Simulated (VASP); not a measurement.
# Y2Se (Pmmm) in VASP: single point with PBE

Aim: the single point of Y2Se with PBE.

Everything below comes from runs of VASP 6.6.1. Logs are shortened: lines on timing, memory, paths and dates and some standing lists are left out, and cuts for length are marked.

### Step 1. The cell of the first run

It takes space group Pmmm (No. 47, orthorhombic). Conventional cell: a = 3.584 Å, b = 3.772 Å, c = 7.462 Å, α = 90.00°, β = 90.00°, γ = 90.00°. Y (site symmetry mm2) has 2 Se at 2.74 Å and 3 Y at 3.50 to 3.58 Å within 3.6 Å. Se (site symmetry mmm) has 4 Y at 2.74 Å and 2 Se at 3.58 Å within 3.6 Å.

The cell was generated, and may not be a known phase.

### Step 2. Single point, PBE

File INCAR:

```
SYSTEM = Y2Se
PREC = Accurate
ENCUT = 500
EDIFF = 1E-6
ISMEAR = 0
SIGMA = 0.2
LREAL = .FALSE.
LASPH = .TRUE.
NELM = 120
ALGO = Normal
ISIF = 2
LWAVE = .FALSE.
LCHARG = .FALSE.
GGA = PE
NBANDS = 21
GGA_COMPAT = .FALSE.
```

File KPOINTS:

```
Automatic mesh
0
G
  6 6 3
  0 0 0
```

File POSCAR:

```
Y2Se
1.0
    3.5840382008      0.0000000000      0.0000000000
    0.0000000000      3.7718716829      0.0000000000
    0.0000000000      0.0000000000      7.4615879745
Y Se
2 1
Direct
    0.5000000000      0.0000000000      0.7657368320
    0.5000000000      0.0000000000      0.2342631680
    0.5000000000      0.5000000000      0.5000000000
```

Potentials or basis: VASP PAW PBE potentials, release 64 (Y_sv, Se).

The run is started by

```console
$ cat potpaw_PBE.64/Y_sv/POTCAR potpaw_PBE.64/Se/POTCAR > POTCAR
$ mpirun -np 1 vasp_std > vasp.out
```

OUTCAR:

```text
SYSTEM = Y2Se
   PREC = Accurate
   ENCUT = 500
   EDIFF = 1E-6
   ISMEAR = 0
   LREAL = .FALSE.
   LASPH = .TRUE.
   NELM = 120
   ISIF = 2
   GGA = PE

 ion  position               nearest neighbor table
   1  0.500  0.000  0.766-   3 2.74   3 2.74   2 3.50   2 3.97
   2  0.500  0.000  0.234-   3 2.74   3 2.74   1 3.50   1 3.97
   3  0.500  0.500  0.500-   1 2.74   2 2.74   1 2.74   2 2.74

  LATTYP: Found a simple orthorhombic cell.
 ALAT       =     3.5840382008
 B/A-ratio  =     1.0524083371
 C/A-ratio  =     2.0818940972

  Lattice vectors:

 A1 = (   3.5840382008,   0.0000000000,   0.0000000000)
 A2 = (   0.0000000000,   3.7718716829,   0.0000000000)
 A3 = (   0.0000000000,   0.0000000000,   7.4615879745)

Analysis of symmetry for initial positions (statically):
=====================================================================
 Subroutine PRICEL returns:
 Original cell was already a primitive cell.

 Routine SETGRP: Setting up the symmetry group for a
 simple orthorhombic supercell.

 Subroutine GETGRP returns: Found  8 space group operations
 (whereof  8 operations were pure point group operations)
 out of a pool of  8 trial point group operations.

The static configuration has the point symmetry D_2h.

Analysis of symmetry for dynamics (positions and initial velocities):
=====================================================================
 Subroutine PRICEL returns:
 Original cell was already a primitive cell.

 Routine SETGRP: Setting up the symmetry group for a
 simple orthorhombic supercell.

 Subroutine GETGRP returns: Found  8 space group operations
 (whereof  8 operations were pure point group operations)
 out of a pool of  8 trial point group operations.

The dynamic configuration has the point symmetry D_2h.

 Subroutine INISYM returns: Found  8 space group operations
 (whereof  8 operations are pure point group operations),
 and found     1 'primitive' translations

----------------------------------------------------------------------------------------

                                     Primitive cell

  volume of cell :     100.8697

  direct lattice vectors                    reciprocal lattice vectors
     3.584038201  0.000000000  0.000000000     0.279014883  0.000000000  0.000000000
     0.000000000  3.771871683  0.000000000     0.000000000  0.265120366  0.000000000
     0.000000000  0.000000000  7.461587975     0.000000000  0.000000000  0.134019729

  length of vectors
     3.584038201  3.771871683  7.461587975     0.279014883  0.265120366  0.134019729

  position of ions in fractional coordinates (direct lattice)
     0.500000000  0.000000000  0.765736832
     0.500000000  0.000000000  0.234263168
     0.500000000  0.500000000  0.500000000

  ion indices of the primitive-cell ions
   primitive index   ion index
                 1           1
                 2           2
                 3           3

----------------------------------------------------------------------------------------

 KPOINTS: Automatic mesh

Automatic generation of k-mesh.
 Grid dimensions read from file:
 generate k-points for:    6    6    3

 Generating k-lattice:

  Cartesian coordinates                     Fractional coordinates (reciprocal lattice)
     0.046502481  0.000000000  0.000000000     0.166666667  0.000000000  0.000000000
     0.000000000  0.044186728  0.000000000     0.000000000  0.166666667  0.000000000
     0.000000000  0.000000000  0.044673243     0.000000000  0.000000000  0.333333333

  Length of vectors
     0.046502481  0.044186728  0.044673243

  Shift w.r.t. Gamma in fractional coordinates (k-lattice)
     0.000000000  0.000000000  0.000000000

 Subroutine IBZKPT returns following result:
 ===========================================

 Found     32 irreducible k-points:

 Following reciprocal coordinates:
            Coordinates               Weight
  0.000000  0.000000  0.000000      1.000000
  0.166667  0.000000  0.000000      2.000000
  0.333333  0.000000  0.000000      2.000000
  0.500000  0.000000  0.000000      1.000000
  0.000000  0.166667  0.000000      2.000000
  0.166667  0.166667  0.000000      4.000000
[... 16 lines left out ...]
  0.333333  0.166667  0.333333      8.000000
  0.500000  0.166667  0.333333      4.000000
 [... further k-points ...]
   k-points           NKPTS =     32   k-points in BZ     NKDIM =     32   number of bands    NBANDS=     21
   number of dos      NEDOS =    301   number of ions     NIONS =      3
   total plane-waves  NPLWV =  42336
   dimension x,y,z NGX =    28 NGY =   28 NGZ =   54
   dimension x,y,z NGXF=    56 NGYF=   56 NGZF=  108
   ions per type =               2   1
   NGX,Y,Z   is equivalent  to a cutoff of  12.99, 12.34, 12.03 a.u.
   NGXF,Y,Z  is equivalent  to a cutoff of  25.98, 24.68, 24.06 a.u.
 SYSTEM =  Y2Se
   PREC   = accura    normal or accurate (medium, high low for compatibility)
   ISTART =      0    job   : 0-new  1-cont  2-samecut
   ICHARG =      2    charge: 1-file 2-atom 10-const
   ISPIN  =      1    spin polarized calculation?
   LNONCOLLINEAR =      F non collinear calculations
   LSORBIT =      F    spin-orbit coupling
   LASPH  =      T    aspherical Exc in radial PAW
   ENCUT  =  500.0 eV  36.75 Ry    6.06 a.u.   6.53  6.88 13.60*2*pi/ulx,y,z
   NELM   =    120;   NELMIN=  2; NELMDL= -5     # of ELM steps
   EDIFF  = 0.1E-05   stopping-criterion for ELM
   LREAL  =      F    real-space projection
   EDIFFG = 0.1E-04   stopping-criterion for IOM
   NSW    =      0    number of steps for IOM
   IBRION =     -1    ionic relax: 0-MD 1-quasi-New 2-CG
   NFREE  =      0    steps in history (QN), initial steepest desc. (CG)
   ISIF   =      2    stress and relaxation
   ISYM   =      2    0-nonsym 1-usesym 2-fastsym
   POTIM  = 0.5000    time-step for ionic-motion
   TEBEG  =    0.0;   TEEND  =   0.0 temperature during run
   PSTRESS=    0.0 pullay stress
   NELECT =      28.0000    total number of electrons
   NUPDOWN=      -1.0000    fix difference up-down
   EMIN   =  10.00;   EMAX   =-10.00  energy-range for DOS
   EFERMI =   0.00;   METHOD = LEGACY
   ISMEAR =     0;   SIGMA  =   0.20  broadening in eV -4-tet -1-fermi 0-gaus
   EFERMI_NEDOS =   21; number of points for ismear=-14 and -15
   IALGO  =     38    algorithm
   IMIX   =      4    mixing-type and parameters
     AMIX     =   0.40;   BMIX     =  1.00
     AMIX_MAG =   1.60;   BMIX_MAG =  1.00
  volume/ion in A,a.u.               =      33.62       226.90
  Fermi-wavevector in a.u.,A,eV,Ry     =   1.067925  2.018085 15.516939  1.140463
  Thomas-Fermi vector in A             =   2.203556
   LORBIT       =      0    0 simple, 1 ext, 2 COOP (PROOUT), +10 PAW based schemes
   GGA     = PE    functional components
   LHFCALC =     F    Hartree Fock is set to
   AEXX    =    0.0000 exact exchange contribution
   IVDW    =     0    specifies the selected vdW correction
   LEPSILON=     F    determine dielectric tensor
   LRPA    =     F    only Hartree local field effects (RPA)
 non-spin polarized calculation
 Gauss-broadening in eV      SIGMA  =   0.20
  energy-cutoff  :      500.00
  volume of cell :      100.87
 maximum number of plane-waves:      2584
 NGX is ok and might be reduce to    28

 number of electron      28.0000000 magnetization

 Free energy of the ion-electron system (eV)
  ---------------------------------------------------
  ext. energy  EPLUGINS =         0.00000000
  ---------------------------------------------------
  free energy    TOTEN  =       -17.79845961 eV

  energy without entropy =      -17.72059272  energy(sigma->0) =      -17.75952617

 E-fermi :   2.9532     XC(G=0):  -8.8440

 val. band max:        2.9419254857   @ k =   0.5000   0.1667   0.0000
 cond. band min:       2.9993796949   @ k =   0.0000   0.1667   0.3333
 fundamental gap:      0.0574542093
 Fermi energy:         2.9532453396

 k-point     1 :       0.0000    0.0000    0.0000
  band No.  band energies     occupation
      1     -40.4188      2.00000
      2     -40.4004      2.00000
      3     -20.6416      2.00000
      4     -20.3454      2.00000
      5     -20.3250      2.00000
      6     -20.2925      2.00000
[... 13 lines left out ...]
     20       6.4657      0.00000
     21       6.4911      0.00000

 k-point     2 :       0.1667    0.0000    0.0000
  band No.  band energies     occupation
      1     -40.4136      2.00000
      2     -40.3952      2.00000
      3     -20.6321      2.00000
      4     -20.3389      2.00000
      5     -20.3218      2.00000
      6     -20.3184      2.00000
[... 13 lines left out ...]
     20       5.8212      0.00000
     21       5.9726      0.00000

 k-point     3 :       0.3333    0.0000    0.0000
  band No.  band energies     occupation
      1     -40.4030      2.00000
      2     -40.3848      2.00000
      3     -20.6128      2.00000
      4     -20.4670      2.00000
      5     -20.4381      2.00000
      6     -20.3258      2.00000
[... 13 lines left out ...]
     20       5.3945      0.00000
     21       5.5699      0.00000

 k-point     4 :       0.5000    0.0000    0.0000
  band No.  band energies     occupation
      1     -40.3977      2.00000
      2     -40.3796      2.00000
      3     -20.6031      2.00000
      4     -20.5379      2.00000
      5     -20.5068      2.00000
      6     -20.3192      2.00000
[... 13 lines left out ...]
     20       5.4394      0.00000
     21       5.6528      0.00000

 k-point     5 :       0.0000    0.1667    0.0000
  band No.  band energies     occupation
      1     -40.4157      2.00000
      2     -40.3973      2.00000
      3     -20.6278      2.00000
      4     -20.3842      2.00000
      5     -20.3536      2.00000
      6     -20.3296      2.00000
[... 13 lines left out ...]
     20       6.2150      0.00000
     21       6.2532      0.00000
[... 382 lines left out ...]
     20       6.1316      0.00000
     21       6.3085      0.00000

 k-point    22 :       0.1667    0.1667    0.3333
  band No.  band energies     occupation
      1     -40.4078      2.00000
      2     -40.3949      2.00000
      3     -20.5554      2.00000
      4     -20.4056      2.00000
      5     -20.3642      2.00000
      6     -20.3442      2.00000
[... 13 lines left out ...]
     20       5.5972      0.00000
     21       6.1077      0.00000

 k-point    23 :       0.3333    0.1667    0.3333
  band No.  band energies     occupation
      1     -40.3973      2.00000
      2     -40.3845      2.00000
      3     -20.5382      2.00000
      4     -20.4567      2.00000
      5     -20.4384      2.00000
      6     -20.3902      2.00000
[... 13 lines left out ...]
     20       5.0900      0.00000
     21       5.8410      0.00000

 k-point    24 :       0.5000    0.1667    0.3333
  band No.  band energies     occupation
      1     -40.3920      2.00000
      2     -40.3793      2.00000
      3     -20.5294      2.00000
      4     -20.5266      2.00000
      5     -20.5071      2.00000
      6     -20.3830      2.00000
[... 13 lines left out ...]
     20       5.7392      0.00000
     21       6.4092      0.00000

 [... further k-points ...]

------------------------ aborting loop because EDIFF is reached ----------------------------------------

  FORCE on cell =-STRESS in cart. coord.  units (eV):
  Direction    XX          YY          ZZ          XY          YZ          ZX
  --------------------------------------------------------------------------------------
  -------------------------------------------------------------------------------------
  Total       -0.3703307      0.2937191      0.2616473     -0.0000000      0.0000000      0.0000000
  in kB       -5.8821958      4.6653255      4.1559085     -0.0000000      0.0000000      0.0000000
  external PRESSURE =       0.9796794 kB  Pullay stress =       0.0000000 kB

 VOLUME and BASIS-vectors are now :
 -----------------------------------------------------------------------------
  energy-cutoff  :      500.00
  volume of cell :      100.87
      direct lattice vectors                 reciprocal lattice vectors
     3.584038201  0.000000000  0.000000000     0.279014883  0.000000000  0.000000000
     0.000000000  3.771871683  0.000000000     0.000000000  0.265120366  0.000000000
     0.000000000  0.000000000  7.461587975     0.000000000  0.000000000  0.134019729

 POSITION                                       TOTAL-FORCE (eV/Angst)
 -----------------------------------------------------------------------------------
      1.79202      0.00000      5.71361         0.000000     -0.000000      0.009874
      1.79202      0.00000      1.74798         0.000000      0.000000     -0.009874
      1.79202      1.88594      3.73079         0.000000      0.000000      0.000000
 -----------------------------------------------------------------------------------
    total drift:                                0.000000     -0.000000     -0.000000

  FREE ENERGIE OF THE ION-ELECTRON SYSTEM (eV)
  ---------------------------------------------------
  free  energy   TOTEN  =       -17.7984596074 eV

  energy  without entropy=      -17.7205927245  energy(sigma->0) =      -17.75952617
```

Run time: 52 s. Hardware: 1 thread of Intel Xeon 8481C, shared host; peak memory 0.24 GiB.

Results:

- Free energy: -17.7985 eV
- Pressure: 0.1 GPa
- Largest force: 0.010 eV/Å
- Band gap on the k mesh: zero (bands 14 and 15 overlap by 0.85 eV)

Forces in eV/Å, atoms in the order of the input:
```
Y    0.000  0.000  0.010
Y    0.000  0.000 -0.010
Se   0.000  0.000  0.000
```

The gap in the log of VASP goes by the Fermi energy; the results here count the filled bands.